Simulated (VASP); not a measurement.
Input of a VASP 6.6.1 run:

POSCAR

```
RbBr
1.0
    4.1382993419      0.0000000000      0.0000000000
    0.0000000000      4.1382993419      0.0000000000
    0.0000000000      0.0000000000      4.0641861405
Rb Br
1 1
Direct
    0.0000000000      0.0000000000      0.0000000000
    0.5000000000      0.5000000000      0.5000000000
```

The input INCAR.step1:

```
SYSTEM = RbBr
  ALGO = Normal
  EDIFF = 1E-4
  ENCUT = 520
  GGA = PE
  ISMEAR = 0
  LASPH = .True.
  LCHARG = .False.
  LREAL = .False.
  LWAVE = .True.
  NBANDS = 15
  NELM = 60
  PREC = Accurate
  SIGMA = 0.02
```

File INCAR.step2:

```
SYSTEM = RbBr
  ALGO = Normal
  EDIFF = 1E-6
  ENCUT = 520
  ISIF = 2
  ISMEAR = 0
  ISTART = 1
  LASPH = .True.
  LCHARG = .False.
  LMIXTAU = .True.
  LREAL = .False.
  LWAVE = .False.
  METAGGA = R2SCAN
  NBANDS = 15
  NELM = 60
  PREC = Accurate
  SIGMA = 0.02
```

The input KPOINTS:

```
k-points
0
Gamma
  6 6 6
  0 0 0
```

Potentials or basis: VASP PAW PBE potentials, release 64 (Rb_sv, Br).

Launch:

```console
$ cat potpaw_PBE.64/Rb_sv/POTCAR potpaw_PBE.64/Br/POTCAR > POTCAR
$ cp INCAR.step1 INCAR
$ mpirun -np 1 vasp_std > vasp.out
$ cp INCAR.step2 INCAR
$ mpirun -np 1 vasp_std > vasp.out
```

Problem. Predict the band gap on the k mesh.

Solution. 4.81 eV (least direct gap 4.95 eV).

Problem. Predict the pressure.

Solution. 0.2 GPa.

Stress tensor (GPa, compression positive):
```
0.03 0.00 0.00
0.00 0.03 0.00
0.00 0.00 0.59
```

Caveat: the cell differs from its parent crystal (uniaxial strain along c: -1.5 %, then relaxed in part); the PAW data sets were made with another functional, which shifts forces and pressure a little. A k mesh can miss the band edges.

Run time: the r2SCAN single point behind this (2 atoms in its input) took 48 s on one MPI rank of Intel Xeon 6975P-C (Granite Rapids). The host was shared, so the time is rough.
